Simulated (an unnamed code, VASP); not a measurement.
One calculation of NaScTe2, two programs

```
Na Sc Te
1.0
     2.68477   -2.90418    0.00000
     2.68477    2.90418    0.00000
     0.00000    0.00000    9.50454
Na Sc Te
1 1 2
Direct
  0.00000 0.00000 0.00000
  0.50000 0.50000 0.00000
  0.50000 0.50000 0.23220
  0.50000 0.50000 0.76780
```

Alike in both runs: task relaxation of cell and atoms; functional PBE; k mesh 4 × 4 × 2; occupations gaussian, width 0.1 eV; no spin polarisation.

|  | VASP | unnamed code |
| --- | --- | --- |
| version | VASP 6.6.1 | unnamed code |
| potentials or method | VASP PAW PBE potentials, release 64 (Na_pv, Sc_sv, Te), cutoff 600 eV | scalar-relativistic, plane waves, PAW |
| valence electrons in the cell | 30 | 52 |

VASP gave:

```
gap on the k mesh at the Fermi level, each at its own relaxed structure (eV) : none
relaxed volume (Å³/atom)                                                     : 56.12
relaxed cell length with the largest relative difference (Å)                 : 10.427
```

What did the unnamed code give for the same quantities?

gap on the k mesh at the Fermi level, each at its own relaxed structure (eV): none; relaxed volume (Å³/atom): 54.54; relaxed cell length with the largest relative difference (Å): 10.053.

A gap of «none» marks a metal or a gap that the smearing closes. VASP's potentials hold 30 valence electrons a cell and the unnamed code's 52, so a difference there can come from the potentials and not from the codes.

The k mesh is coarse, so the values compare programs but aren't converged. Neither program's run includes spin-orbit coupling. Noted on VASP's run: the volume moved by over 15 %.

Cost of the runs:

|  | VASP | unnamed code |
| --- | --- | --- |
| wall time | not given | 58 s |
| run on | 1 core | 1 thread |
| processor | Intel Xeon Platinum 8488C (Sapphire Rapids) | Intel Xeon Platinum 8259CL (Skylake/Cascade Lake) |
| launch command | `mpirun -np 1 vasp_std > vasp.out` | `dft run input.yaml --threads 1 --pin off --max-ram 2560MiB --backend cpu --events-out ev --progress --plain --runs-dir out` |

Each time is that of a single run on a host shared with other jobs, which can slow it. The unnamed code's time covers its whole relaxation, of 10 steps. The unnamed code was a development build. These times show the scale of the cost.
